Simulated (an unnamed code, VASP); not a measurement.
**Two plane-wave programs on Hf2N**

```
Hf N
1.0
     5.36940    0.06761   -0.01008
     0.06761    5.34101   -0.02194
    -0.00615   -0.01339    3.27972
Hf N
4 2
Direct
  0.30514 0.31552 0.00229
  0.71498 0.70473 0.99322
  0.79143 0.20864 0.48451
  0.20563 0.80248 0.50196
  0.00258 0.00491 0.98263
  0.50186 0.50260 0.52120
```

Change from the starting cell: kmesh displaced: [1, 1, 2] Gamma-centred.

Alike in both runs: task single point; functional r2SCAN; k mesh 1 × 1 × 2; occupations gaussian, width 0.1 eV; no spin polarisation.

```csv
,VASP,unnamed code
version,VASP 6.6.1,unnamed code
potentials or method,"VASP PAW PBE potentials, release 64 (Hf_pv, N), cutoff 520 eV","scalar-relativistic, plane waves, PAW"
valence electrons in the cell,50,114
```

```tsv
	VASP	unnamed code	unnamed code less VASP
gap on the k mesh at the Fermi level (eV)	none	none	-
pressure (GPa)	-1.4	-0.1	+1.34
traceless stress, the component that is largest in VASP (GPa)	-8.67	-8.90	-0.228
rms of the force components (eV/Å)	0.875	0.872	-0.0027
```

VASP's potentials were made for PBE, not for r2SCAN. Atom by atom the forces differ by 0.036 eV/Å (rms over components). A gap of «none» marks a metal or a gap that the smearing closes. VASP's potentials hold 50 valence electrons a cell and the unnamed code's 114, so a difference there can come from the potentials and not from the codes.

The k mesh is coarse, so the values compare programs but aren't converged. Spin-orbit coupling is off throughout.

Time and hardware:

- unnamed code: 15 s of wall time on 1 thread of an Intel Xeon at 2.5 GHz (Skylake/Cascade Lake), started by `dft run input.yaml --threads 1 --pin off --max-ram 2560MiB --backend cpu --events-out ev --progress --plain --runs-dir out`.

Each time is that of a single run on a shared host, so it is rough. A time includes anything else that the run computed. The unnamed code was a development build. These times show the scale of the cost.
